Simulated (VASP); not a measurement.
Set up this calculation in VASP 6.6.1, as the native input.

```
Task                   : single point
Functional             : PBE
Potentials or basis    : VASP PAW PBE potentials, release 64 (Li_sv, S)
Cutoff                 : 520 eV
k mesh                 : 3 × 3 × 3
Occupations            : gaussian, width 0.1 eV
Spin                   : no spin polarisation
Dipole correction      : no
Further INCAR settings : ALGO = Normal; EDIFF = 1e-07; NBANDS = 28
```

The structure of Li2S lies in POSCAR:

```
Li2S
1.0
    5.8577413724      3.3819685582      3.8131281525
   -5.8577413724      3.3819685582      3.8131281525
    0.0000000000     -6.7639371164      3.8131281525
Li S
6 3
Direct
    0.6299169647      0.0000000000      0.3700830353
    0.6541539298      0.5000000000      0.3458460702
    0.5000000000      0.3458460702      0.6541539298
    0.0000000000      0.3700830353      0.6299169647
    0.3700830353      0.6299169647      0.0000000000
    0.3458460702      0.6541539298      0.5000000000
    0.7170169702      0.2829830298      0.5000000000
    0.5000000000      0.7170169702      0.2829830298
    0.2829830298      0.5000000000      0.7170169702
```

The input as run:

INCAR

```
PREC = Accurate ; ENCUT = 520
EDIFF = 1E-7 ; ISMEAR = 0
SIGMA = 0.1 ; LREAL = F
LASPH = T ; NELM = 100
ALGO = Normal ; ISIF = 2
LWAVE = F ; LCHARG = T
GGA = PE ; LELF = T
LVHAR = T ; NBANDS = 28
```

KPOINTS

```
regular mesh
0
Gamma
  3 3 3
```

Potentials or basis: VASP PAW PBE potentials, release 64 (Li_sv, S).

Command:

```sh
$ cat potpaw_PBE.64/Li_sv/POTCAR potpaw_PBE.64/S/POTCAR > POTCAR
$ mpirun -np 1 vasp_std > vasp.out
```

It gave:

| Property | Result |
| --- | --- |
| Largest force | 0.009 eV/Å |
| Band gap on the k mesh | 3.36 eV, direct |

Wall time 79 s on 1 thread of Intel(R) Xeon(R) Platinum 8559C (Emerald Rapids) (shared host), peak memory 0.5 GiB.
